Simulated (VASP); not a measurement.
# CoSi2 (Immm) in VASP: further runs

The runs below take CoSi2 through single point, with PBEsol.

All numbers are computed with VASP 6.6.1; they aren't measurements. Logs are shortened: lines on timing, memory, paths and dates and some standing lists are left out, and cuts for length are marked.

**1. The cell of the first run**

Symmetry: Immm, No. 71, orthorhombic system. The conventional cell has a = 3.686 Å, b = 3.827 Å, c = 5.313 Å, α = 90.00°, β = 90.00°, γ = 90.00°. Within 3.0 Å of Co (site symmetry mmm) lie 8 Si at 2.27 to 2.33 Å. Si (site symmetry mm2) has 4 Co at 2.27 to 2.33 Å and 6 Si at 2.66 Å within 3.0 Å.

**2. Single point, PBEsol (strain +0.0375 x Voigt [0, 0, 0, 1, 0, 0])**

INCAR

```
SYSTEM = CoSi2
  ALGO = Normal
  EDIFF = 1E-6
  ENCUT = 520
  GGA = PS
  ISIF = 2
  ISMEAR = 0
  LASPH = .TRUE.
  LCHARG = .FALSE.
  LREAL = .FALSE.
  LWAVE = .FALSE.
  NBANDS = 16
  NELM = 80
  PREC = Accurate
  SIGMA = 0.15
```

KPOINTS

```
k-points
0
G
  16 16 16
  0 0 0
```

POSCAR

```
CoSi2
1.0
    0.0000000000      2.7060587340      2.7060587340
    2.6562539720      0.0498047620      2.6562539720
    2.6562539720      2.6562539720      0.0498047620
Co Si
1 2
Direct
    0.0000000000      0.0000000000      0.0000000000
    0.2500000000      0.2500000000      0.2500000000
    0.7500000000      0.7500000000      0.7500000000
```

Potentials or basis: VASP PAW PBE potentials, release 64 (Co, Si).

On the command line:

```
cat potpaw_PBE.64/Co/POTCAR potpaw_PBE.64/Si/POTCAR > POTCAR
mpirun -np 1 vasp_std > vasp.out
```

OUTCAR:

```text
SYSTEM = CoSi2
   EDIFF = 1E-6
   ENCUT = 520
   GGA = PS
   ISIF = 2
   ISMEAR = 0
   LASPH = .TRUE.
   LREAL = .FALSE.
   NELM = 80
   PREC = Accurate

 ion  position               nearest neighbor table
   1  0.000  0.000  0.000-   3 2.27   3 2.27   2 2.27   2 2.27   2 2.33   3 2.33   3 2.33   2 2.33

   2  0.250  0.250  0.250-   1 2.27   1 2.27   1 2.33   1 2.33   3 2.66   3 2.66   3 2.66   3 2.66
                             3 2.66   3 2.66
   3  0.750  0.750  0.750-   1 2.27   1 2.27   1 2.33   1 2.33   2 2.66   2 2.66   2 2.66   2 2.66
                             2 2.66   2 2.66

  LATTYP: Found a body centered orthorhombic cell.
 ALAT       =     3.6860758224
 B/A-ratio  =     1.0382165605
 C/A-ratio  =     1.4412367515

  Lattice vectors:

 A1 = (  -2.6562539720,   2.6562539720,   0.0498047620)
 A2 = (  -2.6562539720,  -2.6562539720,  -0.0498047620)
 A3 = (   2.6562539720,   0.0498047620,   2.6562539720)

Analysis of symmetry for initial positions (statically):
=====================================================================
 Subroutine PRICEL returns:
 Original cell was already a primitive cell.

 Routine SETGRP: Setting up the symmetry group for a
 body centered orthorhombic supercell.

 Subroutine GETGRP returns: Found  8 space group operations
 (whereof  8 operations were pure point group operations)
 out of a pool of  8 trial point group operations.

The static configuration has the point symmetry D_2h.

Analysis of symmetry for dynamics (positions and initial velocities):
=====================================================================
 Subroutine PRICEL returns:
 Original cell was already a primitive cell.

 Routine SETGRP: Setting up the symmetry group for a
 body centered orthorhombic supercell.

 Subroutine GETGRP returns: Found  8 space group operations
 (whereof  8 operations were pure point group operations)
 out of a pool of  8 trial point group operations.

The dynamic configuration has the point symmetry D_2h.

 Subroutine INISYM returns: Found  8 space group operations
 (whereof  8 operations are pure point group operations),
 and found     1 'primitive' translations

----------------------------------------------------------------------------------------

                                     Primitive cell

  volume of cell :      37.4702

  direct lattice vectors                    reciprocal lattice vectors
     0.000000000  2.706058734  2.706058734    -0.188235013  0.184770565  0.184770565
     2.656253972  0.049804762  2.656253972     0.188235013 -0.191831860  0.191831860
     2.656253972  2.656253972  0.049804762     0.188235013  0.191831860 -0.191831860

  length of vectors
     3.826944962  3.756840540  3.756840540     0.322044629  0.330198948  0.330198948

  position of ions in fractional coordinates (direct lattice)
     0.000000000  0.000000000  0.000000000
     0.250000000  0.250000000  0.250000000
     0.750000000  0.750000000  0.750000000

  ion indices of the primitive-cell ions
   primitive index   ion index
                 1           1
                 2           2
                 3           3

----------------------------------------------------------------------------------------

 KPOINTS: k-points

Automatic generation of k-mesh.
 Grid dimensions read from file:
 generate k-points for:   16   16   16

 Generating k-lattice:

  Cartesian coordinates                     Fractional coordinates (reciprocal lattice)
    -0.011764688  0.011548160  0.011548160     0.062500000  0.000000000 -0.000000000
     0.011764688 -0.011989491  0.011989491     0.000000000  0.062500000  0.000000000
     0.011764688  0.011989491 -0.011989491     0.000000000  0.000000000  0.062500000

  Length of vectors
     0.020127789  0.020637434  0.020637434

  Shift w.r.t. Gamma in fractional coordinates (k-lattice)
     0.000000000  0.000000000  0.000000000

 Subroutine IBZKPT returns following result:
 ===========================================

 Found    621 irreducible k-points:

 Following reciprocal coordinates:
            Coordinates               Weight
  0.000000  0.000000  0.000000      1.000000
  0.062500 -0.000000 -0.000000      4.000000
  0.125000 -0.000000 -0.000000      4.000000
  0.187500  0.000000 -0.000000      4.000000
  0.250000 -0.000000 -0.000000      4.000000
  0.312500  0.000000  0.000000      4.000000
[... 16 lines left out ...]
 -0.187500  0.062500 -0.000000      8.000000
 -0.125000  0.062500  0.000000      8.000000
 [... further k-points ...]
   k-points           NKPTS =    621   k-points in BZ     NKDIM =    621   number of bands    NBANDS=     16
   number of dos      NEDOS =    301   number of ions     NIONS =      3
   total plane-waves  NPLWV =  21952
   dimension x,y,z NGX =    28 NGY =   28 NGZ =   28
   dimension x,y,z NGXF=    56 NGYF=   56 NGZF=   56
   ions per type =               1   2
   NGX,Y,Z   is equivalent  to a cutoff of  12.16, 12.39, 12.39 a.u.
   NGXF,Y,Z  is equivalent  to a cutoff of  24.33, 24.78, 24.78 a.u.
 SYSTEM =  CoSi2
   PREC   = accura    normal or accurate (medium, high low for compatibility)
   ISTART =      0    job   : 0-new  1-cont  2-samecut
   ICHARG =      2    charge: 1-file 2-atom 10-const
   ISPIN  =      1    spin polarized calculation?
   LNONCOLLINEAR =      F non collinear calculations
   LSORBIT =      F    spin-orbit coupling
   LASPH  =      T    aspherical Exc in radial PAW
   ENCUT  =  520.0 eV  38.22 Ry    6.18 a.u.   7.12  6.99  6.99*2*pi/ulx,y,z
   NELM   =     80;   NELMIN=  2; NELMDL= -5     # of ELM steps
   EDIFF  = 0.1E-05   stopping-criterion for ELM
   LREAL  =      F    real-space projection
   EDIFFG = 0.1E-04   stopping-criterion for IOM
   NSW    =      0    number of steps for IOM
   IBRION =     -1    ionic relax: 0-MD 1-quasi-New 2-CG
   NFREE  =      0    steps in history (QN), initial steepest desc. (CG)
   ISIF   =      2    stress and relaxation
   ISYM   =      2    0-nonsym 1-usesym 2-fastsym
   POTIM  = 0.5000    time-step for ionic-motion
   TEBEG  =    0.0;   TEEND  =   0.0 temperature during run
   PSTRESS=    0.0 pullay stress
   NELECT =      17.0000    total number of electrons
   NUPDOWN=      -1.0000    fix difference up-down
   EMIN   =  10.00;   EMAX   =-10.00  energy-range for DOS
   EFERMI =   0.00;   METHOD = LEGACY
   ISMEAR =     0;   SIGMA  =   0.15  broadening in eV -4-tet -1-fermi 0-gaus
   EFERMI_NEDOS =   21; number of points for ismear=-14 and -15
   IALGO  =     38    algorithm
   IMIX   =      4    mixing-type and parameters
     AMIX     =   0.40;   BMIX     =  1.00
     AMIX_MAG =   1.60;   BMIX_MAG =  1.00
  volume/ion in A,a.u.               =      12.49        84.29
  Fermi-wavevector in a.u.,A,eV,Ry     =   1.257947  2.377176 21.530286  1.582431
  Thomas-Fermi vector in A             =   2.391581
   LORBIT       =      0    0 simple, 1 ext, 2 COOP (PROOUT), +10 PAW based schemes
   GGA     = PS    functional components
   LHFCALC =     F    Hartree Fock is set to
   AEXX    =    0.0000 exact exchange contribution
   IVDW    =     0    specifies the selected vdW correction
   LEPSILON=     F    determine dielectric tensor
   LRPA    =     F    only Hartree local field effects (RPA)
 non-spin polarized calculation
 Gauss-broadening in eV      SIGMA  =   0.15
  energy-cutoff  :      520.00
  volume of cell :       37.47
 maximum number of plane-waves:      1028
   NGX = 15   NGY = 13   NGZ = 13

 number of electron      17.0000001 magnetization

 Free energy of the ion-electron system (eV)
  ---------------------------------------------------
  ext. energy  EPLUGINS =         0.00000000
  ---------------------------------------------------
  free energy    TOTEN  =       -20.96108452 eV

  energy without entropy =      -20.94964987  energy(sigma->0) =      -20.95536720

 E-fermi :  10.3236     XC(G=0): -11.9695

 val. band max:       10.3208549688   @ k =   0.5000   0.3125   0.1875
 cond. band min:      10.3251947627   @ k =   0.4375   0.0625  -0.0000
 fundamental gap:      0.0043397939
 Fermi energy:        10.3236477962

 k-point     1 :       0.0000    0.0000    0.0000
  band No.  band energies     occupation
      1      -2.9779      2.00000
      2       6.0677      2.00000
      3       6.1333      2.00000
      4       6.2105      2.00000
      5       8.3441      2.00000
      6       8.3494      2.00000
[... 8 lines left out ...]
     15      16.0972      0.00000
     16      16.1956      0.00000

 k-point     2 :       0.0625   -0.0000   -0.0000
  band No.  band energies     occupation
      1      -2.9189      2.00000
      2       5.9376      2.00000
      3       6.1362      2.00000
      4       6.2314      2.00000
      5       8.3262      2.00000
      6       8.3336      2.00000
[... 8 lines left out ...]
     15      15.8795      0.00000
     16      16.0683      0.00000

 k-point     3 :       0.1250   -0.0000   -0.0000
  band No.  band energies     occupation
      1      -2.7425      2.00000
      2       5.5262      2.00000
      3       6.1914      2.00000
      4       6.2910      2.00000
      5       8.2812      2.00000
      6       8.2942      2.00000
[... 8 lines left out ...]
     15      15.7969      0.00000
     16      15.9847      0.00000

 k-point     4 :       0.1875    0.0000   -0.0000
  band No.  band energies     occupation
      1      -2.4506      2.00000
      2       4.9040      2.00000
      3       6.2781      2.00000
      4       6.3798      2.00000
      5       8.2327      2.00000
      6       8.2525      2.00000
[... 8 lines left out ...]
     15      16.4416      0.00000
     16      16.9819      0.00000
[... 324 lines left out ...]
 k-point    22 :      -0.2500    0.0625   -0.0000
  band No.  band energies     occupation
      1      -1.8294      2.00000
      2       3.8655      2.00000
      3       6.3218      2.00000
      4       6.5603      2.00000
      5       8.0300      2.00000
      6       8.3744      2.00000
[... 8 lines left out ...]
     15      17.4853      0.00000
     16      19.1055      0.00000

 k-point    23 :      -0.1875    0.0625   -0.0000
  band No.  band energies     occupation
      1      -2.2703      2.00000
      2       4.6544      2.00000
      3       6.2467      2.00000
      4       6.4452      2.00000
      5       8.0677      2.00000
      6       8.3436      2.00000
[... 8 lines left out ...]
     15      16.7524      0.00000
     16      17.9977      0.00000

 k-point    24 :      -0.1250    0.0625    0.0000
  band No.  band energies     occupation
      1      -2.6006      2.00000
      2       5.3121      2.00000
      3       6.1786      2.00000
      4       6.3307      2.00000
      5       8.1531      2.00000
      6       8.3428      2.00000
[... 8 lines left out ...]
     15      16.3790      0.00000
     16      16.8804      0.00000

 [... further k-points ...]

------------------------ aborting loop because EDIFF is reached ----------------------------------------

  FORCE on cell =-STRESS in cart. coord.  units (eV):
  Direction    XX          YY          ZZ          XY          YZ          ZX
  --------------------------------------------------------------------------------------
  -------------------------------------------------------------------------------------
  Total        0.0943234      0.0599992      0.0599992      0.0000000     -1.3915200      0.0000000
  in kB        4.0331481      2.5654897      2.5654897      0.0000000    -59.4995878      0.0000000
  external PRESSURE =       3.0547092 kB  Pullay stress =       0.0000000 kB

 VOLUME and BASIS-vectors are now :
 -----------------------------------------------------------------------------
  energy-cutoff  :      520.00
  volume of cell :       37.47
      direct lattice vectors                 reciprocal lattice vectors
     0.000000000  2.706058734  2.706058734    -0.188235013  0.184770565  0.184770565
     2.656253972  0.049804762  2.656253972     0.188235013 -0.191831860  0.191831860
     2.656253972  2.656253972  0.049804762     0.188235013  0.191831860 -0.191831860

 POSITION                                       TOTAL-FORCE (eV/Angst)
 -----------------------------------------------------------------------------------
      0.00000      0.00000      0.00000         0.000000     -0.000000      0.000000
      1.32813      1.35303      1.35303        -0.358709     -0.000000     -0.000000
      3.98438      4.05909      4.05909         0.358709      0.000000      0.000000
 -----------------------------------------------------------------------------------
    total drift:                               -0.000000     -0.000000      0.000000

  FREE ENERGIE OF THE ION-ELECTRON SYSTEM (eV)
  ---------------------------------------------------
  free  energy   TOTEN  =       -20.9610845194 eV

  energy  without entropy=      -20.9496498750  energy(sigma->0) =      -20.95536720
```

Run time: 3.6 min. Hardware: 1 thread of Intel Xeon Platinum 8488C (Sapphire Rapids), shared host; peak memory 0.45 GiB.

What came out:

```
Free energy            : -20.9611 eV
Pressure               : 0.3 GPa
Largest force          : 0.359 eV/Å
Band gap on the k mesh : zero (an odd number of electrons rules out a gap without spin polarisation)
```

Forces on the atoms (eV/Å):
```
Co   0.000  0.000  0.000
Si  -0.359  0.000  0.000
Si   0.359  0.000  0.000
```

Caveat: the cell differs from its parent crystal (strain +0.0375 x Voigt [0, 0, 0, 1, 0, 0]); the PAW data sets were made with another functional, which shifts forces and pressure a little; the run has no spin polarisation.

[end of part 1 of 2]
